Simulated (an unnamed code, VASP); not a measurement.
LuTlAu4: VASP beside the unnamed code

INCAR

```
SYSTEM = LuTlAu4
PREC = Accurate ; ENCUT = 540
EDIFF = 1E-6 ; ISMEAR = 0
SIGMA = 0.1 ; LREAL = .FALSE.
LASPH = .TRUE. ; NELM = 120
ALGO = Normal ; ISIF = 2
LWAVE = .FALSE. ; LCHARG = .TRUE.
GGA = PE ; LELF = .TRUE.
LVHAR = .TRUE. ; NBANDS = 66
GGA_COMPAT = .FALSE.
```

The input KPOINTS:

```
Automatic mesh
0
G
  4 4 4
  0 0 0
```

Contents of POSCAR:

```
LuTlAu4
1.0
    4.0036438400      0.0000000000      0.0000000000
    0.0000000000      4.0036438400      0.0000000000
    0.0000000000      0.0000000000      6.8875036600
Lu Tl Au
1 1 4
Direct
    0.0000000000      0.0000000000      0.0000000000
    0.5000000000      0.5000000000      0.5000000000
    0.5000000000      0.5000000000      0.7816317100
    0.5000000000      0.5000000000      0.2183682900
    0.5000000000      0.0000000000      0.5000000000
    0.0000000000      0.5000000000      0.5000000000
```

Input for the unnamed code:

```yaml
crystal:
  lattice:
    - [4.00364384, 0.0, 0.0]
    - [0.0, 4.00364384, 0.0]
    - [0.0, 0.0, 6.88750366]
  atoms:
    - { symbol: Lu, position: [0.0, 0.0, 0.0] }
    - { symbol: Tl, position: [0.5, 0.5, 0.5] }
    - { symbol: Au, position: [0.5, 0.5, 0.78163171] }
    - { symbol: Au, position: [0.5, 0.5, 0.21836829] }
    - { symbol: Au, position: [0.5, 0.0, 0.5] }
    - { symbol: Au, position: [0.0, 0.5, 0.5] }
basis:
  ecutwfc: 420
kpoints:
  mp_grid: { grid: [4, 4, 4] }
hamiltonian:
  xc: pbe
scf:
  occupations: { method: gaussian, width: 0.1 }
  lower_state_search: "off"
output:
  forces: true
  stress: true
  eigenvalues: true
```

Change from the starting cell: species swapped into the RbAlF4 type (P4/mmm, No. 123).

Alike in both runs: task single point; functional PBE; k mesh 4 × 4 × 4; occupations gaussian, width 0.1 eV; no spin polarisation.

```csv
,VASP,unnamed code
version,VASP 6.6.1,unnamed code
potentials or method,"VASP PAW PBE potentials, release 64 (Lu, Tl_d, Au_sv_GW)","scalar-relativistic, plane waves, PAW"
plane-wave cutoff (eV),540,420
valence electrons in the cell,114,114
```

VASP gave:

* gap on the k mesh at the Fermi level (eV): none
* rms of the force components (eV/Å): 12.661

**Question.** Estimate the unnamed code's values.

**Answer.** gap on the k mesh at the Fermi level (eV): none; rms of the force components (eV/Å): 12.577.

Atom by atom the forces differ by 0.085 eV/Å (rms over components). A gap of «none» marks a metal or a gap that the smearing closes.

The k mesh is coarse, so the values compare programs but aren't converged. Spin-orbit coupling is off throughout.

Time and hardware:

- unnamed code: 20 s of wall time on 1 thread of an Arm Neoverse N1, started by `dft run input.yaml --threads 1 --pin off --max-ram 2560MiB --backend cpu --events-out ev --progress --plain --runs-dir out`.

Each run was timed once on a shared host, so it is rough. A run may also have computed things that aren't shown. The unnamed code was a development build.
